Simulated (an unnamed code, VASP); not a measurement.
**Two plane-wave programs on SnO2**

```
Sn O
1.0
     4.76022    0.00000    0.00000
     0.00000    4.76022    0.00000
     0.00000    0.00000    3.20057
Sn O
2 4
Direct
  0.99970 0.99970 0.00000
  0.50553 0.50553 0.50000
  0.30432 0.30432 0.00000
  0.17628 0.78807 0.50000
  0.69253 0.69253 0.00000
  0.78807 0.17628 0.50000
```

Change from the starting cell: mode 6 (241.3 1/cm) frozen in, largest displacement -0.120 Å.

Alike in both runs: task single point; functional r2SCAN; k mesh 6 × 6 × 8; occupations gaussian, width 0.05 eV; no spin polarisation.

```csv
,VASP,unnamed code
version,VASP 6.6.1,unnamed code
potentials or method,"VASP PAW PBE potentials, release 64 (Sn_d, O)","scalar-relativistic, plane waves, PAW"
plane-wave cutoff (eV),520,500
valence electrons in the cell,52,52
```

The unnamed code gave:

* gap on the k mesh at the Fermi level (eV): 1.76
* least direct gap on the mesh (eV): 1.76
* pressure (GPa): -0.1
* traceless stress, the component that is largest in VASP (GPa): 0.41
* rms of the force components (eV/Å): 0.265

Q: What did VASP give for the same quantities?

A: gap on the k mesh at the Fermi level (eV): 1.78; least direct gap on the mesh (eV): 1.78; pressure (GPa): 0.9; traceless stress, the component that is largest in VASP (GPa): 0.77; rms of the force components (eV/Å): 0.268.

VASP's potentials were made for PBE, not for r2SCAN. Atom by atom the forces differ by 0.014 eV/Å (rms over components). The functional is the same, so the differences come from potentials, cutoffs and numerics.

Cost of the runs:

|  | VASP | unnamed code |
| --- | --- | --- |
| wall time | not given | 11 s |
| run on | 1 core | 2 threads |
| processor | Intel Xeon Platinum 8259CL (Skylake/Cascade Lake) | Intel Xeon at 2.7 GHz |
| launch command | `mpirun -np 1 vasp_std > vasp.out` | `dft run input.yaml --threads 2 --pin off --max-ram 5120MiB --backend cpu --events-out ev --progress --plain --runs-dir out` |

Each run was timed once on a shared host, so it is rough. A run may also have computed things that aren't shown. The unnamed code was a development build. These times show the scale of the cost.
